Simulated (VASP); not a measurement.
A run of VASP 6.6.1:

File INCAR:

```
PREC     = Accurate       # precision mode
ENCUT    = 520            # plane-wave cutoff, eV
EDIFF    = 1E-6           # SCF threshold, eV
ISMEAR   = 0              # smearing method
SIGMA    = 0.1            # smearing width, eV
LREAL    = False          # projectors in reciprocal space
LASPH    = True           # aspherical terms in the spheres
NELM     = 80             # most SCF steps
ALGO     = Fast           # electronic algorithm
ISIF     = 2              # what is computed and relaxed
LWAVE    = False          # write WAVECAR
LCHARG   = False          # write CHGCAR
GGA      = PE             # functional
NBANDS   = 25             # bands
```

Contents of KPOINTS:

```
Automatic mesh
0
Gamma
  12 12 12
```

The input POSCAR:

```
Hf3C
1.0
    4.0877464647      0.0000000000      0.0000000000
    0.0000000000      4.0877464647      0.0000000000
    0.0000000000      0.0000000000      4.0877464647
Hf C
3 1
Direct
    0.0000000000      0.5000000000      0.5000000000
    0.5000000000      0.0000000000      0.5000000000
    0.5000000000      0.5000000000      0.0000000000
    0.0000000000      0.0000000000      0.0000000000
```

Potentials or basis: VASP PAW PBE potentials, release 64 (Hf_pv, C).

Launch:

```sh
$ cat potpaw_PBE.64/Hf_pv/POTCAR potpaw_PBE.64/C/POTCAR > POTCAR
$ mpirun -np 1 vasp_std > vasp.out
```

Hardware: 1 thread of Oxide Virtual Turin-like Processor, on a shared host.

Estimate the wall time of this run.

Run time: 4 min on 1 thread of Oxide Virtual Turin-like Processor, with other jobs on the host, peak memory 0.21 GiB. Counts: scf iterations 15, k points 84.
